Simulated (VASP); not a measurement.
Here is a VASP 6.6.1 calculation.

Contents of INCAR:

```
  ALGO = Normal
  EDIFF = 1E-6
  ENCUT = 500
  GGA = CA
  GGA_COMPAT = False
  ISIF = 2
  ISMEAR = 0
  LASPH = True
  LCHARG = False
  LREAL = False
  LWAVE = False
  NBANDS = 16
  NELM = 120
  PREC = Accurate
  SIGMA = 0.02
```

The input KPOINTS:

```
k-points
0
Gamma
  10 10 10
```

POSCAR

```
InP
1.0
    0.0000000000      2.9136050296      2.9136050296
    2.9136050296      0.0000000000      2.9136050296
    2.9136050296      2.9136050296      0.0000000000
In P
1 1
Direct
    0.0000000000      0.0000000000      0.0000000000
    0.2500000000      0.2500000000      0.2500000000
```

Potentials or basis: VASP PAW LDA potentials, release 64 (In_d, P).

Run with:

```console
$ cat potpaw_LDA.64/In_d/POTCAR potpaw_LDA.64/P/POTCAR > POTCAR
$ mpirun -np 1 vasp_std > vasp.out
```

Q: Estimate the pressure.

A: 0.0 GPa.

Q: Predict the band gap on the k mesh.

A: 0.61 eV.

Caveat: semilocal functionals underestimate gaps, and a narrow one can read as zero; spin-orbit coupling is left out, which moves the levels of the heavy elements.

Cost: the LDA single point behind this (2 atoms in its input) took 33 s on one MPI rank of Intel Xeon 8481C. The host was shared with other jobs, which can slow a run.
